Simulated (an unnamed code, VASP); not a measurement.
# MnAgO2: VASP beside the unnamed code

File INCAR:

```
SYSTEM = MnAgO2
ALGO     = Normal         ! electronic algorithm
EDIFF    = 1E-6           ! SCF threshold, eV
ENCUT    = 520            ! plane-wave cutoff, eV
GGA      = CA             ! functional
ISIF     = 2              ! what is computed and relaxed
ISMEAR   = 0              ! smearing method
ISPIN    = 2              ! spin polarisation
LASPH    = .True.         ! aspherical terms in the spheres
LCHARG   = .False.        ! write CHGCAR
LMAXMIX  = 4              ! l up to which the mixer works
LORBIT   = 11             ! projections on sites
LREAL    = .False.        ! projectors in reciprocal space
LWAVE    = .False.        ! write WAVECAR
MAGMOM   = 4 -4 0 0 0 0 0 0 ! initial moments
NBANDS   = 50             ! bands
NELM     = 150            ! most SCF steps
PREC     = Accurate       ! precision mode
SIGMA    = 0.15           ! smearing width, eV
```

KPOINTS

```
k-points
0
Gamma
  8 8 2
  0 0 0
```

Contents of POSCAR:

```
MnAgO2
1.0
    3.1280900000      0.0000000000      0.0000000000
   -1.5640450000      2.7090050000      0.0000000000
    0.0000000000      0.0000000000     12.4741030000
Mn Ag O
2 2 4
Direct
    0.0000000000      0.0000000000      0.5000000000
    0.0000000000      0.0000000000      0.0000000000
    0.6666670000      0.3333330000      0.7500000000
    0.3333330000      0.6666670000      0.2500000000
    0.6666670000      0.3333330000      0.9192520000
    0.3333330000      0.6666670000      0.0807480000
    0.3333330000      0.6666670000      0.4192520000
    0.6666670000      0.3333330000      0.5807480000
```

Input for the unnamed code:

```yaml
crystal:
  lattice:
    - [3.12809, 0.0, 0.0]
    - [-1.564045, 2.709005, 0.0]
    - [0.0, 0.0, 12.474103]
  atoms:
    - { symbol: Mn, position: [0.0, 0.0, 0.5], spin: 4.0 }
    - { symbol: Mn, position: [0.0, 0.0, 0.0], spin: -4.0 }
    - { symbol: Ag, position: [0.666667, 0.333333, 0.75] }
    - { symbol: Ag, position: [0.333333, 0.666667, 0.25] }
    - { symbol: O, position: [0.666667, 0.333333, 0.919252] }
    - { symbol: O, position: [0.333333, 0.666667, 0.080748] }
    - { symbol: O, position: [0.333333, 0.666667, 0.419252] }
    - { symbol: O, position: [0.666667, 0.333333, 0.580748] }
magnetization:
  spin_polarized: true
kpoints:
  mp_grid:
    grid: [8, 8, 2]
hamiltonian:
  xc: lda
scf:
  occupations:
    method: gaussian
    width: 0.15
basis:
  ecutwfc: "420 eV"
output:
  forces: true
```

Alike in both runs: task single point; functional LDA; k mesh 8 × 8 × 2; occupations gaussian, width 0.15 eV; collinear spin.

|  | VASP | unnamed code |
| --- | --- | --- |
| version | VASP 6.6.1 | unnamed code |
| potentials or method | VASP PAW LDA potentials, release 64 (Mn_pv, Ag, O), cutoff 520 eV | plane waves, PAW |
| valence electrons in the cell | 72 | 92 |

The unnamed code gave:

- rms of the force components (eV/Å): 0.250
- net moment per atom (μB): 0.00
- size of the moment on the site where the two differ most (μB): 3.34

Q: Estimate VASP's values.

A: rms of the force components (eV/Å): 0.239; net moment per atom (μB): 0.00; size of the moment on the site where the two differ most (μB): 3.63.

LDA's correlation is that of Perdew and Zunger in VASP and of Perdew and Wang (1992) in the unnamed code. Site moments also hang on the region over which each program counts them. Atom by atom the forces differ by 0.010 eV/Å (rms over components). VASP's potentials hold 72 valence electrons a cell and the unnamed code's 92, so a difference there can come from the potentials and not from the codes. The unnamed code's warnings: structure snapped to symmetry.
